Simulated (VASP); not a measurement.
ScAlN2 (sol):

```xyz
8
Lattice="-3.3310 0.0000 0.0000 0.0000 5.7695 0.0000 1.6655 -2.8847 -5.1410" Properties=species:S:1:pos:R:3 pbc="T T T"
Sc    0.0000    1.9232    0.0000
Sc   -1.6655    0.9616   -2.5705
Al   -1.6655    4.8079    0.0000
Al    0.0000    3.8463   -2.5705
N    -1.6655   -0.9616   -3.1771
N     0.0000    1.9232   -3.1771
N    -1.6655    0.9616   -0.6066
N     0.0000    3.8463   -0.6066
```

| Property | Result |
| --- | --- |
| Program | VASP 6.6.1 |
| Task | relaxation of cell and atoms |
| Functional | PBEsol |
| Potentials or basis | VASP PAW PBE potentials, release 64 (Sc_sv, Al, N) |
| Cutoff | 600 eV |
| k mesh | 6 × 6 × 6 |
| Occupations | gaussian, width 0.1 eV |
| Spin | no spin polarisation |

At the start: pressure 1.5 GPa; volume 12.35 Å³/atom.

Question: How do energy, volume and symmetry change on relaxing?

Answer: Over 37 steps the energy falls by 136.1 meV/atom and the volume is 11.47 Å³/atom (-7.2 %); space group C2/m (No. 12, to 0.05 Å).

Step by step:
```tsv
step	energy change (eV)	largest force (eV/Å)	pressure (GPa)	volume (Å³)
1	0.0000	3.0612	1.53	98.80
2	-0.5654	0.8287	-4.23	100.49
3	-0.5842	0.6537	-3.67	100.22
4	-0.6536	0.4972	2.16	96.46
5	-0.6601	0.3816	0.75	97.29
6	-0.6882	0.3531	0.22	97.45
7	-0.6961	0.5743	-0.23	97.59
8	-0.7147	0.4720	-0.44	97.59
9	-0.7494	0.2765	-1.08	97.57
10	-0.7383	0.7185	-2.37	97.49
11	-0.7571	0.3782	-1.57	97.54
12	-0.7819	0.3346	-0.53	96.66
13	-0.7962	0.5461	1.01	95.46
14	-0.8186	0.3309	0.52	95.39
15	-0.8273	0.5090	0.05	95.28
16	-0.8490	0.3967	-0.50	95.25
17	-0.8560	0.4030	-1.00	95.21
18	-0.8780	0.2650	0.51	94.16
19	-0.8787	0.3580	0.86	93.93
20	-0.9038	0.3396	0.13	93.97
21	-0.9099	0.4179	-0.42	93.99
22	-0.9327	0.2746	-0.30	93.55
23	-0.9370	0.3217	-0.19	93.25
24	-0.9576	0.2854	0.13	92.75
25	-0.9664	0.8549	0.72	92.03
26	-0.9732	0.8592	0.70	91.95
27	-0.9927	0.8781	0.65	91.71
28	-1.0158	0.9250	0.95	91.20
29	-1.0406	0.6100	0.46	91.38
30	-1.0581	0.3338	-0.29	91.70
31	-1.0674	0.2624	-0.14	91.64
32	-1.0769	0.4134	0.29	91.47
33	-1.0834	0.1911	0.16	91.58
34	-1.0857	0.1595	0.04	91.69
35	-1.0882	0.0747	-0.07	91.76
36	-1.0886	0.0581	-0.12	91.80
37	-1.0890	0.0378	0.07	91.73
```

Final structure:
```
Sc Al N
1.0
    -3.47151    0.00000    0.00000
     0.00000    6.16709    0.03151
     1.73576   -3.11647   -4.30054
Sc Al N
2 2 4
Cartesian
  0.0000 2.0369 -0.2059
  -1.7358 1.0283 -2.4264
  -1.7358 5.1599 -0.2702
  0.0000 4.0676 -2.3382
  -1.7358 -1.1324 -2.3425
  0.0000 2.1490 -2.4134
  -1.7358 0.9127 -0.2117
  0.0000 4.1978 -0.2891
```

Caveat: the PAW data sets were made with another functional, which shifts forces and pressure a little; the relaxation stopped at a loose force limit of 0.05 eV/Å, so its end isn't a converged minimum.

Run time: the PBEsol cell relaxation behind this (8 atoms in its input) took 48 min (wall time) on one MPI rank of Intel Xeon 6975P-C (Granite Rapids). Launch command: `mpirun -np 1 vasp_std > vasp.out`. The host was shared with other jobs.
